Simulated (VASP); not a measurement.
# Ni (Im-3m) in VASP: notebook

Ni is run at these levels: PBE; tasks: single point.

Everything below comes from runs of VASP 6.6.1. Logs are shortened: lines on timing, memory, paths and dates and some standing lists are left out, and cuts for length are marked.

### Step 1. The cell of the first run

The structure is cubic, space group Im-3m (No. 229). Conventional cell: a = 2.801 Å, b = 2.801 Å, c = 2.801 Å, α = 90.00°, β = 90.00°, γ = 90.00°. Ni (site symmetry m-3m) has 14 Ni at 2.43 to 2.80 Å within 3.2 Å.

### Step 2. Single point, PBE

INCAR reads:

```
SYSTEM = Ni
PREC     = Accurate       ! precision mode
ENCUT    = 520            ! plane-wave cutoff, eV
EDIFF    = 1E-6           ! SCF threshold, eV
ISMEAR   = 0              ! smearing method
SIGMA    = 0.05           ! smearing width, eV
LREAL    = .FALSE.        ! projectors in reciprocal space
LASPH    = .TRUE.         ! aspherical terms in the spheres
NELM     = 60             ! most SCF steps
ALGO     = Normal         ! electronic algorithm
ISIF     = 2              ! what is computed and relaxed
LWAVE    = .FALSE.        ! write WAVECAR
LCHARG   = .FALSE.        ! write CHGCAR
GGA      = PE             ! functional
NBANDS   = 11             ! bands
```

KPOINTS reads:

```
Automatic mesh
0
G
  20 20 20
  0 0 0
```

POSCAR reads:

```
Ni
1.0
   -1.4006336540      1.4006336540      1.4006336540
    1.4006336540     -1.4006336540      1.4006336540
    1.4006336540      1.4006336540     -1.4006336540
Ni
1
Direct
    0.0000000000      0.0000000000      0.0000000000
```

Potentials or basis: VASP PAW PBE potentials, release 64 (Ni).

Launch:

```bash
> cat potpaw_PBE.64/Ni/POTCAR > POTCAR
> mpirun -np 1 vasp_std > vasp.out
```

OUTCAR:

```text
SYSTEM = Ni
   PREC = Accurate
   ENCUT = 520
   EDIFF = 1E-6
   ISMEAR = 0
   LREAL = .FALSE.
   LASPH = .TRUE.
   NELM = 60
   ISIF = 2
   GGA = PE

 ion  position               nearest neighbor table
   1  0.000  0.000  0.000-

  LATTYP: Found a body centered cubic cell.
 ALAT       =     2.8012673080

  Lattice vectors:

 A1 = (  -1.4006336540,   1.4006336540,   1.4006336540)
 A2 = (   1.4006336540,  -1.4006336540,   1.4006336540)
 A3 = (   1.4006336540,   1.4006336540,  -1.4006336540)

Analysis of symmetry for initial positions (statically):
=====================================================================
 Subroutine PRICEL returns:
 Original cell was already a primitive cell.

 Routine SETGRP: Setting up the symmetry group for a
 body centered cubic supercell.

 Subroutine GETGRP returns: Found 48 space group operations
 (whereof 48 operations were pure point group operations)
 out of a pool of 48 trial point group operations.

The static configuration has the point symmetry O_h .

Analysis of symmetry for dynamics (positions and initial velocities):
=====================================================================
 Subroutine PRICEL returns:
 Original cell was already a primitive cell.

 Routine SETGRP: Setting up the symmetry group for a
 body centered cubic supercell.

 Subroutine GETGRP returns: Found 48 space group operations
 (whereof 48 operations were pure point group operations)
 out of a pool of 48 trial point group operations.

The dynamic configuration has the point symmetry O_h .

 Subroutine INISYM returns: Found 48 space group operations
 (whereof 48 operations are pure point group operations),
 and found     1 'primitive' translations

----------------------------------------------------------------------------------------

                                     Primitive cell

  volume of cell :      10.9909

  direct lattice vectors                    reciprocal lattice vectors
    -1.400633654  1.400633654  1.400633654     0.000000000  0.356981284  0.356981284
     1.400633654 -1.400633654  1.400633654     0.356981284  0.000000000  0.356981284
     1.400633654  1.400633654 -1.400633654     0.356981284  0.356981284  0.000000000

  length of vectors
     2.425968652  2.425968652  2.425968652     0.504847773  0.504847773  0.504847773

  position of ions in fractional coordinates (direct lattice)
     0.000000000  0.000000000  0.000000000

  ion indices of the primitive-cell ions
   primitive index   ion index
                 1           1

----------------------------------------------------------------------------------------

 KPOINTS: Automatic mesh

Automatic generation of k-mesh.
 Grid dimensions read from file:
 generate k-points for:   20   20   20

 Generating k-lattice:

  Cartesian coordinates                     Fractional coordinates (reciprocal lattice)
     0.000000000  0.017849064  0.017849064     0.050000000  0.000000000  0.000000000
     0.017849064  0.000000000  0.017849064     0.000000000  0.050000000  0.000000000
     0.017849064  0.017849064  0.000000000     0.000000000  0.000000000  0.050000000

  Length of vectors
     0.025242389  0.025242389  0.025242389

  Shift w.r.t. Gamma in fractional coordinates (k-lattice)
     0.000000000  0.000000000  0.000000000

 Subroutine IBZKPT returns following result:
 ===========================================

 Found    256 irreducible k-points:

 Following reciprocal coordinates:
            Coordinates               Weight
  0.000000  0.000000  0.000000      1.000000
  0.050000  0.000000  0.000000     12.000000
  0.100000  0.000000  0.000000     12.000000
  0.150000  0.000000  0.000000     12.000000
  0.200000  0.000000  0.000000     12.000000
  0.250000  0.000000  0.000000     12.000000
[... 16 lines left out ...]
  0.200000  0.100000  0.000000     48.000000
  0.250000  0.100000  0.000000     48.000000
 [... further k-points ...]
   k-points           NKPTS =    256   k-points in BZ     NKDIM =    256   number of bands    NBANDS=     11
   number of dos      NEDOS =    301   number of ions     NIONS =      1
   total plane-waves  NPLWV =   5832
   dimension x,y,z NGX =    18 NGY =   18 NGZ =   18
   dimension x,y,z NGXF=    36 NGYF=   36 NGZF=   36
   ions per type =               1
   NGX,Y,Z   is equivalent  to a cutoff of  12.33, 12.33, 12.33 a.u.
   NGXF,Y,Z  is equivalent  to a cutoff of  24.67, 24.67, 24.67 a.u.
 SYSTEM =  Ni
   PREC   = accura    normal or accurate (medium, high low for compatibility)
   ISTART =      0    job   : 0-new  1-cont  2-samecut
   ICHARG =      2    charge: 1-file 2-atom 10-const
   ISPIN  =      1    spin polarized calculation?
   LNONCOLLINEAR =      F non collinear calculations
   LSORBIT =      F    spin-orbit coupling
   LASPH  =      T    aspherical Exc in radial PAW
   ENCUT  =  520.0 eV  38.22 Ry    6.18 a.u.   4.51  4.51  4.51*2*pi/ulx,y,z
   NELM   =     60;   NELMIN=  2; NELMDL= -5     # of ELM steps
   EDIFF  = 0.1E-05   stopping-criterion for ELM
   LREAL  =      F    real-space projection
   EDIFFG = 0.1E-04   stopping-criterion for IOM
   NSW    =      0    number of steps for IOM
   IBRION =     -1    ionic relax: 0-MD 1-quasi-New 2-CG
   NFREE  =      0    steps in history (QN), initial steepest desc. (CG)
   ISIF   =      2    stress and relaxation
   ISYM   =      2    0-nonsym 1-usesym 2-fastsym
   POTIM  = 0.5000    time-step for ionic-motion
   TEBEG  =    0.0;   TEEND  =   0.0 temperature during run
   PSTRESS=    0.0 pullay stress
   NELECT =      10.0000    total number of electrons
   NUPDOWN=      -1.0000    fix difference up-down
   EMIN   =  10.00;   EMAX   =-10.00  energy-range for DOS
   EFERMI =   0.00;   METHOD = LEGACY
   ISMEAR =     0;   SIGMA  =   0.05  broadening in eV -4-tet -1-fermi 0-gaus
   EFERMI_NEDOS =   21; number of points for ismear=-14 and -15
   IALGO  =     38    algorithm
   IMIX   =      4    mixing-type and parameters
     AMIX     =   0.40;   BMIX     =  1.00
     AMIX_MAG =   1.60;   BMIX_MAG =  1.00
  volume/ion in A,a.u.               =      10.99        74.17
  Fermi-wavevector in a.u.,A,eV,Ry     =   1.586342  2.997753 34.238821  2.516482
  Thomas-Fermi vector in A             =   2.685668
   LORBIT       =      0    0 simple, 1 ext, 2 COOP (PROOUT), +10 PAW based schemes
   GGA     = PE    functional components
   LHFCALC =     F    Hartree Fock is set to
   AEXX    =    0.0000 exact exchange contribution
   IVDW    =     0    specifies the selected vdW correction
   LEPSILON=     F    determine dielectric tensor
   LRPA    =     F    only Hartree local field effects (RPA)
 non-spin polarized calculation
 Gauss-broadening in eV      SIGMA  =   0.05
  energy-cutoff  :      520.00
  volume of cell :       10.99
 maximum number of plane-waves:       321
   NGX =  9   NGY =  9   NGZ =  9

 number of electron      10.0000000 magnetization

 number of electron       9.9999984 magnetization

 Free energy of the ion-electron system (eV)
  ---------------------------------------------------
  ext. energy  EPLUGINS =         0.00000000
  ---------------------------------------------------
  free energy    TOTEN  =        -5.36183341 eV

  energy without entropy =       -5.35973985  energy(sigma->0) =       -5.36078663

 E-fermi :   9.0086     XC(G=0): -13.1913

 val. band max:        9.0050596813   @ k =  -0.4000  -0.4500   0.1500
 cond. band min:       9.0150385302   @ k =  -0.2000   0.3500   0.0500
 fundamental gap:      0.0099788489
 Fermi energy:         9.0085910768

 k-point     1 :       0.0000    0.0000    0.0000
  band No.  band energies     occupation
      1       0.2823      2.00000
      2       7.1665      2.00000
      3       7.1665      2.00000
      4       7.1665      2.00000
      5       8.4753      2.00000
      6       8.4753      2.00000
      7      35.4090      0.00000
      8      35.4090      0.00000
      9      35.4090      0.00000
     10      40.2530      0.00000
     11      40.2530      0.00000

 k-point     2 :       0.0500    0.0000    0.0000
  band No.  band energies     occupation
      1       0.3852      2.00000
      2       7.1425      2.00000
      3       7.1647      2.00000
      4       7.2135      2.00000
      5       8.4507      2.00000
      6       8.4771      2.00000
      7      34.5266      0.00000
      8      35.2166      0.00000
      9      35.2649      0.00000
     10      39.3089      0.00000
     11      39.5961      0.00000

 k-point     3 :       0.1000    0.0000    0.0000
  band No.  band energies     occupation
      1       0.6907      2.00000
      2       7.0732      2.00000
      3       7.1545      2.00000
      4       7.3518      2.00000
      5       8.3882      2.00000
      6       8.4830      2.00000
      7      32.4666      0.00000
      8      34.5304      0.00000
      9      34.9070      0.00000
     10      37.7979      0.00000
     11      38.4095      0.00000

 k-point     4 :       0.1500    0.0000    0.0000
  band No.  band energies     occupation
      1       1.1873      2.00000
      2       6.9664      2.00000
      3       7.1249      2.00000
      4       7.5725      2.00000
      5       8.3175      2.00000
      6       8.4938      2.00000
      7      29.9572      0.00000
      8      33.4230      0.00000
      9      34.4677      0.00000
     10      36.0331      0.00000
     11      37.5783      0.00000
[... 239 lines left out ...]
 k-point    22 :       0.1500    0.1000    0.0000
  band No.  band energies     occupation
      1       2.1309      2.00000
      2       6.8410      2.00000
      3       6.9407      2.00000
      4       8.0424      2.00000
      5       8.2116      2.00000
      6       8.5585      2.00000
      7      27.4630      0.00000
      8      29.3157      0.00000
      9      32.9828      0.00000
     10      35.3992      0.00000
     11      38.6387      0.00000

 k-point    23 :       0.2000    0.1000    0.0000
  band No.  band energies     occupation
      1       2.9018      2.00000
      2       6.6985      2.00000
      3       6.8770      2.00000
      4       8.2045      2.00000
      5       8.4013      2.00000
      6       8.6039      2.00000
      7      24.9372      0.00000
      8      28.2461      0.00000
      9      31.7275      0.00000
     10      35.1217      0.00000
     11      38.9972      0.00000

 k-point    24 :       0.2500    0.1000    0.0000
  band No.  band energies     occupation
      1       3.7004      2.00000
      2       6.5575      2.00000
      3       6.8904      2.00000
      4       8.2439      2.00000
      5       8.6047      2.00000
      6       8.8500      1.99999
      7      22.4601      0.00000
      8      27.3557      0.00000
      9      30.6373      0.00000
     10      34.8349      0.00000
     11      38.9630      0.00000

 [... further k-points ...]
[... 5 lines left out ...]
  --------------------------------------------------------------------------------------
  -------------------------------------------------------------------------------------
  Total       -0.1385278     -0.1385278     -0.1385278     -0.0000000     -0.0000000      0.0000000
  in kB      -20.1935990    -20.1935990    -20.1935990     -0.0000000     -0.0000000      0.0000000
  external PRESSURE =     -20.1935990 kB  Pullay stress =       0.0000000 kB

 VOLUME and BASIS-vectors are now :
 -----------------------------------------------------------------------------
  energy-cutoff  :      520.00
  volume of cell :       10.99
      direct lattice vectors                 reciprocal lattice vectors
    -1.400633654  1.400633654  1.400633654     0.000000000  0.356981284  0.356981284
     1.400633654 -1.400633654  1.400633654     0.356981284  0.000000000  0.356981284
     1.400633654  1.400633654 -1.400633654     0.356981284  0.356981284  0.000000000

 POSITION                                       TOTAL-FORCE (eV/Angst)
 -----------------------------------------------------------------------------------
      0.00000      0.00000      0.00000        -0.000000     -0.000000      0.000000
 -----------------------------------------------------------------------------------
    total drift:                                0.000000      0.000000      0.000000

  FREE ENERGIE OF THE ION-ELECTRON SYSTEM (eV)
  ---------------------------------------------------
  free  energy   TOTEN  =        -5.3618334053 eV

  energy  without entropy=       -5.3597398452  energy(sigma->0) =       -5.36078663
```

Wall time 12 s (1 thread of Intel Xeon 6975P-C (Granite Rapids), shared host); peak memory 0.14 GiB.

Results:

| Property | Result |
| --- | --- |
| Free energy | -5.3618 eV |
| Pressure | -2.0 GPa |
| Band gap on the k mesh | zero (band 5 reaches 9.41 eV, above the bottom of band 6 at 8.42 eV) |

Levels at points of the mesh, in eV from the Fermi level:
| k point | band 1 | band 2 | band 3 | band 4 | band 5 | band 6 | band 7 | band 8 | band 9 | band 10 |
| --- | --- | --- | --- | --- | --- | --- | --- | --- | --- | --- |
| (0.00, 0.00, 0.00) | -8.73 | -1.84 | -1.84 | -1.84 | -0.53 | -0.53 | 26.40 | 26.40 | 26.40 | 31.24 |
| (0.50, 0.00, 0.00) | -4.27 | -2.77 | -0.58 | -0.38 | 0.37 | 0.41 | 6.67 | 19.09 | 20.04 | 23.80 |
| (0.50, 0.50, 0.50) | -3.85 | -3.85 | 0.18 | 0.18 | 0.18 | 9.83 | 9.83 | 9.83 | 15.72 | 15.72 |

Caveat: the run has no spin polarisation. Spin polarisation is off, so any magnetic state and its effect on volume and gap are missing.

(Continued in part 2 of 2.)
